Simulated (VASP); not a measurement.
Set up this calculation in VASP 6.6.1, as the native input.

```
Task                            : G0W0 quasiparticle levels
Functional                      : PBEsol
Potentials or basis             : VASP PAW PBE potentials, release 64 (Be_GW, Te_GW)
Cutoff                          : 500 eV
k mesh                          : 4 × 4 × 4
Occupations                     : gaussian, width 0.01 eV
Spin                            : no spin polarisation
Dipole correction               : no
GW scheme                       : G0W0
GW iterations                   : 1
Cutoff of the response function : 100
Frequency points                : 48
Empty bands                     : 100
Further INCAR settings          : ALGO = EVGW0; EDIFF = 1e-08; NBANDS = 104
```

The system is BeTe (gw).

```xyz
2
Lattice="0.0145 2.8161 2.7913 2.8161 0.0145 2.7913 2.8306 2.8306 0.0000" Properties=species:S:1:pos:R:3 pbc="T T T"
Be    0.0000    0.0000    0.0037
Te    1.4153    1.4153    1.3920
```

The input as run:

POSCAR

```
BeTe
1.0
    0.0144556569      2.8161172851      2.7913354892
    2.8161172851      0.0144556569      2.7913354892
    2.8305729420      2.8305729420      0.0000000000
Be Te
1 1
Direct
    0.0006588792      0.0006588792     -0.0006588792
    0.2493411208      0.2493411208      0.2506588792
```

INCAR.step1

```
ALGO = Normal
EDIFF = 1E-8
ENCUT = 500
GGA = PS
ISMEAR = 0
LASPH = True
LCHARG = False
LREAL = False
LWAVE = True
NELM = 60
PREC = Accurate
SIGMA = 0.01
```

INCAR.step2

```
ALGO = Exact
EDIFF = 1E-8
ENCUT = 500
GGA = PS
ISMEAR = 0
ISTART = 1
LASPH = True
LCHARG = False
LOPTICS = True
LREAL = False
LWAVE = True
NBANDS = 104
NELM = 1
PREC = Accurate
SIGMA = 0.01
```

INCAR.step3

```
ALGO = EVGW0
EDIFF = 1E-8
ENCUT = 500
ENCUTGW = 100.0
GGA = PS
ISMEAR = 0
ISTART = 1
LASPH = True
LCHARG = False
LREAL = False
LWAVE = False
NBANDS = 104
NBANDSGW = 12
NELMGW = 1
NOMEGA = 48
PREC = Accurate
PRECFOCK = Fast
SIGMA = 0.01
```

KPOINTS

```
k-points
0
Gamma
  4 4 4
```

Potentials or basis: VASP PAW PBE potentials, release 64 (Be_GW, Te_GW).

Launch:

```sh
$ cat potpaw_PBE.64/Be_GW/POTCAR potpaw_PBE.64/Te_GW/POTCAR > POTCAR
$ cp INCAR.step1 INCAR
$ mpirun -np 1 vasp_std > vasp.out
$ cp INCAR.step2 INCAR
$ mpirun -np 1 vasp_std > vasp.out
$ cp INCAR.step3 INCAR
$ mpirun -np 1 vasp_std > vasp.out
```

Results of the run:

- Band gap on the k mesh, mean-field level: 1.74 eV, indirect (least direct gap 3.51 eV)
- Quasiparticle gap: 2.53 eV
- Least direct quasiparticle gap: 4.44 eV

Caveat: the k points lie up to 0.49 Å⁻¹ apart; bands, screening cutoff and mesh are small and nothing is extrapolated, so the quasiparticle values aren't converged; spin-orbit coupling is left out, which moves the levels of the heavy elements.

Wall time 4.3 min on 1 thread of Intel Xeon 8259CL, with other jobs on the host, peak memory 0.62 GiB.
